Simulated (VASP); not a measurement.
Wanted: the native input for a VASP 6.6.1 run.

```
Task                   : single point
Functional             : PBEsol
Potentials or basis    : VASP PAW PBE potentials, release 64 (Ir, Mo_sv)
Cutoff                 : 520 eV
k mesh                 : 11 × 11 × 11
Occupations            : fermi-dirac, width 0.05 eV
Spin                   : no spin polarisation
Dipole correction      : no
Further INCAR settings : ALGO = Fast; EDIFF = 1e-06; NBANDS = 33
```

The structure of MoIr4 lies in POSCAR:

```
MoIr4
1.0
    1.3579405876      0.7840073638     11.1651474198
   -1.3579405876      0.7840073638     11.1651474198
    0.0000000000     -1.5680147275     11.1651474198
Ir Mo
4 1
Direct
    0.6002952778      0.6002952778      0.6002952778
    0.1993608398      0.1993608398      0.1993608398
    0.8006391602      0.8006391602      0.8006391602
    0.3997047222      0.3997047222      0.3997047222
    0.0000000000      0.0000000000      0.0000000000
```

One way to write it, as run:

INCAR

```
SYSTEM = MoIr4
ALGO     = Fast           ! electronic algorithm
EDIFF    = 1E-6           ! SCF threshold, eV
ENCUT    = 520            ! plane-wave cutoff, eV
GGA      = PS             ! functional
ISIF     = 2              ! what is computed and relaxed
ISMEAR   = -1             ! smearing method
LASPH    = .TRUE.         ! aspherical terms in the spheres
LCHARG   = .TRUE.         ! write CHGCAR
LELF     = .TRUE.         ! ELF
LREAL    = .FALSE.        ! projectors in reciprocal space
LVHAR    = .TRUE.       
LWAVE    = .FALSE.        ! write WAVECAR
NBANDS   = 33             ! bands
NELM     = 80             ! most SCF steps
PREC     = Accurate       ! precision mode
SIGMA    = 0.05           ! smearing width, eV
```

KPOINTS

```
k-points
0
G
  11 11 11
  0 0 0
```

Potentials or basis: VASP PAW PBE potentials, release 64 (Ir, Mo_sv).

The run is started by

```sh
$ cat potpaw_PBE.64/Ir/POTCAR potpaw_PBE.64/Mo_sv/POTCAR > POTCAR
$ mpirun -np 1 vasp_std > vasp.out
```

Results of the run:

```
Pressure               : 0.8 GPa
Largest force          : 0.009 eV/Å
Band gap on the k mesh : zero (bands 25 and 26 overlap by 2.53 eV)
```

Caveat: the PAW data sets were made with another functional, which shifts forces and pressure a little; spin-orbit coupling is left out, which moves the levels of the heavy elements.

It took 63 min on 1 thread of Intel(R) Xeon(R) 6975P-C (Granite Rapids), on a shared host, peak memory 1.4 GiB.
